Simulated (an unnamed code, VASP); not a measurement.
## One calculation of Al, two programs

```
CELL_PARAMETERS angstrom
2.81246 0.00000 0.00000
-1.40623 2.43566 0.00000
0.00000 0.00000 4.86685
ATOMIC_POSITIONS crystal
Al 0.60718 0.28979 0.75000
Al 0.33333 0.66667 0.25000
```

Alike in both runs: task single point; functional r2SCAN; k mesh 18 × 18 × 10; occupations gaussian, width 0.15 eV; no spin polarisation.

```csv
,VASP,unnamed code
version,VASP 6.6.1,unnamed code
potentials or method,"VASP PAW PBE potentials, release 64 (Al)","scalar-relativistic, plane waves, PAW"
plane-wave cutoff (eV),520,500
valence electrons in the cell,6,6
```

```csv
,VASP,unnamed code,unnamed code less VASP
gap on the k mesh at the Fermi level (eV),none,none,-
pressure (GPa),-3.1,-2.8,+0.28
"traceless stress, the component that is largest in VASP (GPa)",-1.49,-1.50,-0.013
rms of the force components (eV/Å),0.068,0.069,+0.0002
```

VASP's potentials were made for PBE, not for r2SCAN. Atom by atom the forces differ by 0.000 eV/Å (rms over components). A gap of «none» marks a metal or a gap that the smearing closes.

How long it took:

|  | VASP | unnamed code |
| --- | --- | --- |
| wall time | not given | 32 s |
| run on | 1 core | 1 thread |
| processor | virtual AMD Turin | Arm Neoverse V1 |
| launch command | `mpirun -np 1 vasp_std > vasp.out` | `dft run input.yaml --threads 1 --pin off --max-ram 2560MiB --backend cpu --events-out ev --progress --plain --runs-dir out` |

Each run was timed once on a shared host, so it is rough. A time includes anything else that the run computed. The unnamed code was a development build. These times show the scale of the cost.
